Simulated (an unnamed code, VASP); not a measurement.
# KRb2 in VASP and in the unnamed code

```
CELL_PARAMETERS angstrom
-3.80793 3.80793 5.21916
3.80793 -3.80793 5.21916
3.80793 3.80793 -5.21916
ATOMIC_POSITIONS crystal
K 0.50000 0.50000 0.00000
Rb 0.75000 0.25000 0.50000
Rb 0.25000 0.75000 0.50000
```

Alike in both runs: functional PBE; k mesh 8 × 8 × 8; occupations gaussian, width 0.1 eV; no spin polarisation.

The unnamed code relaxed the structure, and its values are those at the end. VASP's run is a single point on that final structure, the one shown.

|  | VASP | unnamed code |
| --- | --- | --- |
| version | VASP 6.6.1 | unnamed code |
| potentials or method | VASP PAW PBE potentials, release 64 (K_sv, Rb_sv) | scalar-relativistic, plane waves, PAW |
| plane-wave cutoff (eV) | 520 | 420 |
| valence electrons in the cell | 27 | 27 |

|  | VASP | unnamed code | unnamed code less VASP |
| --- | --- | --- | --- |
| gap on the k mesh at the Fermi level (eV) | none | none | - |
| pressure (GPa) | 0.0 | 0.0 | 0.00 |

A gap of «none» marks a metal or a gap that the smearing closes. The functional is the same, so the differences come from potentials, cutoffs and numerics.

Run times:

- unnamed code: 147 s of wall time on 1 thread of an Intel Xeon Platinum 8175M (Skylake/Cascade Lake), started by `dft run input.yaml --threads 1 --pin off --max-ram 2560MiB --backend cpu --events-out ev --progress --plain --runs-dir out`.

Each time is that of a single run on a shared host, so it is rough. The unnamed code's time covers its whole relaxation, of 7 steps. The unnamed code was a development build. These times show the scale of the cost.
